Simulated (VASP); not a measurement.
Set up this calculation in VASP 6.6.1, as the native input.

```
Task                   : relaxation of cell and atoms
Functional             : PBE
Potentials or basis    : VASP PAW PBE potentials, release 64 (Sb, As)
Cutoff                 : 600 eV
k mesh                 : 6 × 6 × 6
Occupations            : gaussian, width 0.1 eV
Spin                   : no spin polarisation
Dipole correction      : no
Further INCAR settings : ALGO = Normal; EDIFF = 1e-06; IBRION = 2; EDIFFG = -0.04; NSW = 90; ISIF = 3
```

The structure of Sb2As lies in POSCAR:

```
Sb2As
1.0
    1.7466064249      1.0084036895      6.7625957045
   -1.7466064249      1.0084036895      6.7625957045
    0.0000000000     -2.0168073791      6.7625957045
Sb As
2 1
Direct
    0.7484000000      0.7484000000      0.7484000000
    0.5849000000      0.5849000000      0.5849000000
    0.0000000000      0.0000000000      0.0000000000
```

One way to write it, as run:

INCAR

```
SYSTEM = Sb2As
PREC = Accurate
ENCUT = 600
EDIFF = 1E-6
ISMEAR = 0
SIGMA = 0.1
LREAL = .FALSE.
LASPH = .TRUE.
NELM = 100
ALGO = Normal
ISIF = 3
LWAVE = .FALSE.
LCHARG = .FALSE.
GGA = PE
IBRION = 2
NSW = 90
EDIFFG = -0.04
```

KPOINTS

```
Automatic mesh
0
G
  6 6 6
  0 0 0
```

Potentials or basis: VASP PAW PBE potentials, release 64 (Sb, As).

Launch:

```sh
$ cat potpaw_PBE.64/Sb/POTCAR potpaw_PBE.64/As/POTCAR > POTCAR
$ mpirun -np 1 vasp_std > vasp.out
```

It gave:

```
Relaxed volume                        : 26.72 Å³/atom
Relaxed cell                          : a = 6.236 Å, b = 6.236 Å, c = 6.236 Å, α = 37.38°, β = 37.38°, γ = 37.38°
Space group after relaxing (to 0.1 Å) : R3m (No. 160)
Energy gained by relaxing             : 580.8 meV/atom
Ionic steps                           : 38
Pressure after relaxing               : -0.1 GPa
Largest force after relaxing          : 0.028 eV/Å
Band gap on the k mesh                : zero (an odd number of electrons rules out a gap without spin polarisation)
```

Caveat: spin-orbit coupling is left out, which moves the levels of the heavy elements; an odd number of electrons without spin polarisation forces a metal; a magnetic or distorted state may lie lower.

Wall time 34 min on 1 thread of Intel Xeon 8259CL, with other jobs on the host, peak memory 0.5 GiB.
